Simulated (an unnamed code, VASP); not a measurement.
**Ti2WN3 in VASP and in the unnamed code**

```
Ti W N
1.0
     4.98099    0.00000    0.00000
    -2.49049    4.31366    0.00000
     0.00000    0.00000    2.76743
Ti W N
2 1 3
Direct
  0.66667 0.33333 0.50000
  0.33333 0.66667 0.50000
  0.00000 0.00000 0.50000
  0.67193 0.00000 0.00000
  0.32807 0.32807 0.00000
  0.00000 0.67193 0.00000
```

Alike in both runs: functional PBE; k mesh 12 × 12 × 14; occupations gaussian, width 0.1 eV; no spin polarisation.

The unnamed code relaxed the structure, and its values are those at the end. VASP's run is a single point on that final structure, the one shown.

|  | VASP | unnamed code |
| --- | --- | --- |
| version | VASP 6.6.1 | unnamed code |
| potentials or method | VASP PAW PBE potentials, release 64 (Ti_sv, W_sv, N) | scalar-relativistic, plane waves, PAW |
| plane-wave cutoff (eV) | 600 | 420 |
| valence electrons in the cell | 53 | 53 |

VASP gave:

```
gap on the k mesh at the Fermi level (eV) : none
pressure (GPa)                            : 0.7
rms of the force components (eV/Å)        : 0.016
```

Problem. Which values does the unnamed code return?

Solution. gap on the k mesh at the Fermi level (eV): none; pressure (GPa): 0.0; rms of the force components (eV/Å): 0.001.

A gap of «none» marks a metal or a gap that the smearing closes.

Neither program's run includes spin-orbit coupling.

How long it took:

- unnamed code: 268 s of wall time on 1 thread of an Intel Xeon at 2.5 GHz (Skylake/Cascade Lake), started by `dft run input.yaml --threads 1 --pin off --max-ram 2560MiB --backend cpu --events-out ev --progress --plain --runs-dir out`.

Each time is that of a single run on a shared host, so it is rough. The unnamed code's time covers its whole relaxation, of 4 steps. The unnamed code was a development build.
